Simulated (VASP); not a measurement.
MoS2, 3 atoms in the cell. It takes space group R3m (No. 160, trigonal). The conventional cell has a = 3.082 Å, b = 3.082 Å, c = 16.809 Å, α = 90.00°, β = 90.00°, γ = 120.00°. Mo (site symmetry 3m) has 6 S at 2.36 Å and 6 Mo at 3.08 Å within 3.1 Å. S (site symmetry 3m) has 3 Mo at 2.36 Å and 10 S at 3.07 to 3.11 Å within 3.2 Å. S (site symmetry 3m) has 3 Mo at 2.36 Å and 10 S at 3.07 to 3.11 Å within 3.2 Å. 

| Item | Value |
| --- | --- |
| Program | VASP 6.6.1 |
| Task | single point |
| Functional | LDA |
| Potentials or basis | VASP PAW LDA potentials, release 64 (Mo_sv, S) |
| Cutoff | 500 eV |
| k mesh | 8 × 8 × 8 |
| Occupations | gaussian, width 0.01 eV |
| Spin | no spin polarisation |
| Dipole correction | no |
| Further INCAR settings | ALGO = Normal; EDIFF = 1e-06; NBANDS = 20 |

Potentials or basis: VASP PAW LDA potentials, release 64 (Mo_sv, S).

Run with:

```console
$ cat potpaw_LDA.64/Mo_sv/POTCAR potpaw_LDA.64/S/POTCAR > POTCAR
$ mpirun -np 1 vasp_std > vasp.out
```

Hardware: 1 thread of Intel Xeon 8481C, on a shared host.

Q: Estimate the wall time of this run.

A: It took 100 s on 1 thread of Intel Xeon 8481C (shared host), peak memory 0.28 GiB. Counts: scf iterations 13, k points 65.
